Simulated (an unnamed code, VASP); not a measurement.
**GaSb2: VASP beside the unnamed code**

INCAR

```
ALGO = Normal
EDIFF = 1E-6
EDIFFG = -0.015
ENCUT = 600
GGA = PE
IBRION = 2
ISIF = 3
ISMEAR = 0
LASPH = T
LCHARG = F
LREAL = F
LWAVE = F
NELM = 80
NSW = 100
PREC = Accurate
SIGMA = 0.1
```

File KPOINTS:

```
k-points
0
Gamma
  6 6 2
```

The input POSCAR:

```
GaSb2
1.0
    4.0615260723      0.0398733968     -0.0585798990
   -1.9962316616      3.5134330535      0.0343299832
   -0.1616866971      0.0160630675     11.2593973745
Ga Sb
2 4
Direct
    0.3540520380      0.6812608728      0.2503800597
    0.6374335498      0.3297129942      0.7450697625
    0.3315572009      0.6641424734      0.5898554300
    0.6710122556      0.3262713550      0.0989676217
    0.3424548104      0.6558728027      0.9093696481
    0.6634901453      0.3427395019      0.4063574781
```

Input for the unnamed code:

```yaml
crystal:
  lattice:
    - [4.0615260723, 0.0398733968, -0.058579899]
    - [-1.9962316616, 3.5134330535, 0.0343299832]
    - [-0.1616866971, 0.0160630675, 11.2593973745]
  atoms:
    - { symbol: Ga, position: [0.354052038, 0.6812608728, 0.2503800597] }
    - { symbol: Ga, position: [0.6374335498, 0.3297129942, 0.7450697625] }
    - { symbol: Sb, position: [0.3315572009, 0.6641424734, 0.58985543] }
    - { symbol: Sb, position: [0.6710122556, 0.326271355, 0.0989676217] }
    - { symbol: Sb, position: [0.3424548104, 0.6558728027, 0.9093696481] }
    - { symbol: Sb, position: [0.6634901453, 0.3427395019, 0.4063574781] }
basis:
  ecutwfc: 420
kpoints:
  mp_grid: { grid: [6, 6, 2] }
hamiltonian:
  xc: pbe
scf:
  occupations: { method: gaussian, width: 0.1 }
output:
  forces: true
  stress: true
  eigenvalues: true
relax:
  adjacent_minimum: "off"
  f_tol: 0.015
  max_steps: 120
  cell: { stress_tol: 0.15 }
```

Change from the starting cell: 2H molybdenite type (P6_3/mmc, No. 194); cell x1, atoms moved at random (sigma 0.05 Å) and cell strained at random (1.5 %), then relaxed without symmetry.

Alike in both runs: task relaxation of cell and atoms; functional PBE; k mesh 6 × 6 × 2; occupations gaussian, width 0.1 eV; no spin polarisation.

|  | VASP | unnamed code |
| --- | --- | --- |
| version | VASP 6.6.1 | unnamed code |
| potentials or method | VASP PAW PBE potentials, release 64 (Ga_d, Sb) | scalar-relativistic, plane waves, PAW |
| plane-wave cutoff (eV) | 600 | 420 |
| valence electrons in the cell | 46 | 86 |

The unnamed code gave:

```
gap on the k mesh at the Fermi level, each at its own relaxed structure (eV)  : none
relaxed volume (Å³/atom)                                                      : 27.45
relaxed length of the cell vector where the two differ most in proportion (Å) : 4.159
```

Q: Estimate VASP's values.

A: gap on the k mesh at the Fermi level, each at its own relaxed structure (eV): none; relaxed volume (Å³/atom): 27.43; relaxed length of the cell vector where the two differ most in proportion (Å): 4.154.

A gap of «none» marks a metal or a gap that the smearing closes. VASP's potentials hold 46 valence electrons a cell and the unnamed code's 86, so a difference there can come from the potentials and not from the codes.

Spin-orbit coupling is off throughout.

How long it took:

- unnamed code: 166 s of wall time on 1 thread of an Intel Xeon Platinum 8375C (Ice Lake), started by `dft run input.yaml --threads 1 --pin off --max-ram 2560MiB --backend cpu --events-out ev --progress --plain --runs-dir out`.

Each run was timed once on a host shared with other jobs, which can slow it. The unnamed code's time covers its whole relaxation, of 6 steps. The unnamed code was a development build. These times show the scale of the cost.
